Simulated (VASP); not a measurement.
Wanted: the native input for a VASP 6.6.1 run.

```yaml
Task: single point
Functional: PBEsol
Potentials_or_basis: VASP PAW PBE potentials, release 64 (Hf_pv, B)
Cutoff: 500 eV
k_mesh: 15 × 15 × 12
Occupations: gaussian, width 0.1 eV
Spin: no spin polarisation
Dipole_correction: no
Further_INCAR_settings: ALGO = Normal; EDIFF = 1e-06; NBANDS = 15
```

The structure of HfB2 lies in POSCAR:

```
HfB2
1.0
    3.1272667380      0.0000000000      0.0000000000
   -1.5636333690      2.7082924395      0.0000000000
    0.0000000000      0.0000000000      3.4471809820
Hf B
1 2
Direct
    0.0000000000      0.0000000000      0.0000000000
    0.3333333333      0.6666666667      0.5000000000
    0.6666666667      0.3333333333      0.5000000000
```

These files were run (other wordings do the same):

INCAR

```
SYSTEM = HfB2
PREC = Accurate
ENCUT = 500
EDIFF = 1E-6
ISMEAR = 0
SIGMA = 0.1
LREAL = .False.
LASPH = .True.
NELM = 120
ALGO = Normal
ISIF = 2
LWAVE = .False.
LCHARG = .True.
GGA = PS
LELF = .True.
LVHAR = .True.
NBANDS = 15
GGA_COMPAT = .False.
```

KPOINTS

```
regular mesh
0
Gamma
  15 15 12
  0 0 0
```

Potentials or basis: VASP PAW PBE potentials, release 64 (Hf_pv, B).

Launch:

```bash
$ cat potpaw_PBE.64/Hf_pv/POTCAR potpaw_PBE.64/B/POTCAR > POTCAR
$ mpirun -np 1 vasp_std > vasp.out
```

It gave:

```
Pressure               : 0.0 GPa
Band gap on the k mesh : zero (bands 8 and 9 overlap by 0.99 eV)
```

Caveat: the PAW data sets were made with another functional, which shifts forces and pressure a little; spin-orbit coupling is left out, which moves the levels of the heavy elements.

Run time: 48 s on 1 thread of Intel Xeon 8481C, with other jobs on the host, peak memory 0.2 GiB.
